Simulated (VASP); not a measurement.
Input of a VASP 6.6.1 run:

Contents of INCAR:

```
SYSTEM = BP
  PREC = Accurate
  ENCUT = 420
  EDIFF = 1E-6
  ISMEAR = 0
  SIGMA = 0.04
  LREAL = .False.
  LASPH = .True.
  NELM = 120
  ALGO = Normal
  ISIF = 2
  LWAVE = .False.
  LCHARG = .False.
  LDIPOL = .True.
  IDIPOL = 3
  DIPOL = 0.5 0.5 0.646
  GGA = PS
  IVDW = 13
  NBANDS = 11
  GGA_COMPAT = .False.
  NELMDL = -8
```

File KPOINTS:

```
Automatic mesh
0
Gamma
  12 12 1
  0 0 0
```

The input POSCAR:

```
BP
1.0
    3.1955476002      0.0000000000      0.0000000000
   -1.5977738001      2.7674254008      0.0000000000
    0.0000000000      0.0000000000     21.3400000000
B P
1 1
Direct
    0.3333333333      0.6666666667      0.6462507221
    0.0000000000      0.0000000000      0.6452106551
```

Potentials or basis: VASP PAW PBE potentials, release 64 (B, P).

Command:

```sh
$ cat potpaw_PBE.64/B/POTCAR potpaw_PBE.64/P/POTCAR > POTCAR
$ mpirun -np 1 vasp_std > vasp.out
```

Task: Estimate the dispersion energy per atom.

Result: -0.070 eV.

Task: What does it give for the band gap on the k mesh?

Result: 0.87 eV.

Task: Estimate the largest force.

Result: 0.059 eV/Å.

Forces on the atoms (eV/Å):
```
B    0.000  0.000 -0.059
P    0.000  0.000  0.059
```

Caveat: the PAW data sets were made with another functional, which shifts forces and pressure a little.

The PBEsol+D4 single point behind this (2 atoms in its input) took 21 s on one MPI rank of Intel Xeon 6975P-C (Granite Rapids). The host was shared, so the time is rough.
